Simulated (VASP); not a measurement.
A run of VASP 6.6.1 is set up as follows.

File INCAR:

```
SYSTEM = LaN
PREC = Accurate
ENCUT = 520
EDIFF = 1E-6
ISMEAR = 0
SIGMA = 0.01
LREAL = .False.
LASPH = .True.
NELM = 80
ALGO = Normal
ISIF = 2
LWAVE = .False.
LCHARG = .False.
GGA = CA
NBANDS = 24
```

File KPOINTS:

```
Automatic mesh
0
Gamma
  6 6 4
  0 0 0
```

POSCAR

```
LaN
1.0
    4.1362225300      0.0000000000      0.0000000000
   -2.0681112700      3.5820737900      0.0000000000
    0.0000000000      0.0000000000      5.9225931000
La N
2 2
Direct
    0.3292203135      0.6644261409      0.9904496029
    0.6663603738      0.3346753056      0.4937187190
    0.3302665050      0.6621805751      0.4052145078
    0.6522147055      0.3267433275      0.9076374377
```

Potentials or basis: VASP PAW LDA potentials, release 64 (La, N).

Command:

```sh
$ cat potpaw_LDA.64/La/POTCAR potpaw_LDA.64/N/POTCAR > POTCAR
$ mpirun -np 1 vasp_std > vasp.out
```

(1) Predict the band gap on the k mesh.

(2) What does it give for the largest force?

(3) What does it give for the pressure?

## Answers

(1) 0.99 eV (least direct gap 1.48 eV).

(2) 0.257 eV/Å.

(3) -4.6 GPa.

Caveat: the cell stands under tension; spin-orbit coupling is left out, which moves the levels of the heavy elements.

Run time: the LDA single point behind this (4 atoms in its input) needed 2 min of wall time on one MPI rank of Intel Xeon 6975P-C (Granite Rapids). The host was shared with other jobs, which can slow a run.
